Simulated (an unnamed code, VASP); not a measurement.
# C: VASP beside the unnamed code

Contents of INCAR:

```
ALGO = Normal
EDIFF = 1E-6
ENCUT = 600
GGA_COMPAT = False
ISIF = 2
ISMEAR = 0
LASPH = True
LCHARG = False
LREAL = False
LWAVE = False
NBANDS = 11
NELM = 120
PREC = Accurate
SIGMA = 0.02
```

The input KPOINTS:

```
k-points
0
Gamma
  12 12 12
```

POSCAR

```
C
1.0
    0.0000000000      1.7657234629      1.7657234629
    1.7657234629      0.0000000000      1.7657234629
    1.7657234629      1.7657234629      0.0000000000
C
2
Direct
    0.0000000000      0.0000000000      0.0000000000
    0.2500000000      0.2500000000      0.2500000000
```

Input for the unnamed code:

```yaml
crystal:
  lattice:
    - [0.0, 1.7657234629, 1.7657234629]
    - [1.7657234629, 0.0, 1.7657234629]
    - [1.7657234629, 1.7657234629, 0.0]
  atoms:
    - { symbol: C, position: [0.0, 0.0, 0.0] }
    - { symbol: C, position: [0.25, 0.25, 0.25] }
basis:
  ecutwfc: 420
kpoints:
  mp_grid: { grid: [12, 12, 12] }
  band_path:
    path:
      - [[0.0, 0.0, 0.0], [0.5, 0.0, 0.5], [0.625, 0.25, 0.625]]
      - [[0.375, 0.375, 0.75], [0.0, 0.0, 0.0], [0.5, 0.5, 0.5], [0.5, 0.25, 0.75], [0.5, 0.0, 0.5]]
    npoints: 10
hamiltonian:
  xc: lda
  pseudopotentials: { kind: paw, paw: { folder: soft_1 } }
scf:
  occupations: { method: gaussian, width: 0.02 }
  n_extra_bands: 7
output:
  forces: true
  stress: true
  eigenvalues: true
```

Alike in both runs: task single point; functional LDA; k mesh 12 × 12 × 12; occupations gaussian, width 0.02 eV; no spin polarisation.

```csv
,VASP,unnamed code
version,VASP 6.6.1,unnamed code
potentials or method,"VASP PAW LDA potentials, release 64 (C), cutoff 600 eV","scalar-relativistic, plane waves, PAW"
valence electrons in the cell,8,8
```

```tsv
	VASP	unnamed code	unnamed code less VASP
gap on the k mesh at the Fermi level (eV)	4.20	4.20	+0.004
least direct gap on the mesh (eV)	5.63	5.62	-0.004
pressure (GPa)	0.9	0.0	-0.95
```

LDA's correlation is that of Perdew and Zunger in VASP and of Perdew and Wang (1992) in the unnamed code.

Cost of the runs:

|  | VASP | unnamed code |
| --- | --- | --- |
| wall time | not given | 0.36 s |
| run on | 1 core | 4 threads |
| processor | Intel Xeon 6975P-C (Granite Rapids) | Arm Neoverse V2 |
| launch command | `mpirun -np 1 vasp_std > vasp.out` | `dft run input.yaml --threads 4 --pin off --max-ram 12288MiB --backend cpu --events-out ev --progress --plain --runs-dir out` |

Each time is that of a single run on a shared host, so it is rough. A run may also have computed things that aren't shown. The unnamed code was a development build. These times show the scale of the cost.
